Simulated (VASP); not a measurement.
A run of VASP 6.6.1:

File INCAR:

```
PREC     = Accurate       # precision mode
ENCUT    = 520            # plane-wave cutoff, eV
EDIFF    = 1E-7           # SCF threshold, eV
ISMEAR   = -1             # smearing method
SIGMA    = 0.05           # smearing width, eV
LREAL    = F              # projectors in reciprocal space
LASPH    = T              # aspherical terms in the spheres
NELM     = 100            # most SCF steps
ALGO     = Normal         # electronic algorithm
ISIF     = 2              # what is computed and relaxed
LWAVE    = F              # write WAVECAR
LCHARG   = F              # write CHGCAR
ISPIN    = 2              # spin polarisation
MAGMOM   = 7 0 0 0        # initial moments
LORBIT   = 11             # projections on sites
LMAXMIX  = 6              # l up to which the mixer works
GGA      = PE             # functional
NBANDS   = 36             # bands
```

The input KPOINTS:

```
regular mesh
0
Gamma
  7 7 7
```

Contents of POSCAR:

```
CmPd3
1.0
    4.1470000000      0.0000000000      0.0000000000
    0.0000000000      4.1470000000      0.0000000000
    0.0000000000      0.0000000000      4.1470000000
Cm Pd
1 3
Direct
    0.0000000000      0.0000000000      0.0000000000
    0.5000000000      0.5000000000      0.0000000000
    0.5000000000      0.0000000000      0.5000000000
    0.0000000000      0.5000000000      0.5000000000
```

Potentials or basis: VASP PAW PBE potentials, release 64 (Cm, Pd).

The run is started by

```sh
$ cat potpaw_PBE.64/Cm/POTCAR potpaw_PBE.64/Pd/POTCAR > POTCAR
$ mpirun -np 1 vasp_std > vasp.out
```

Hardware: 1 thread of Intel(R) Xeon(R) Platinum 8488C (Sapphire Rapids), with other jobs on the host.

Estimate the wall time of this run.

Run time: 3.1 min on 1 thread of Intel(R) Xeon(R) Platinum 8488C (Sapphire Rapids) (shared host), peak memory 0.27 GiB. Counts: scf iterations 33, k points 20.
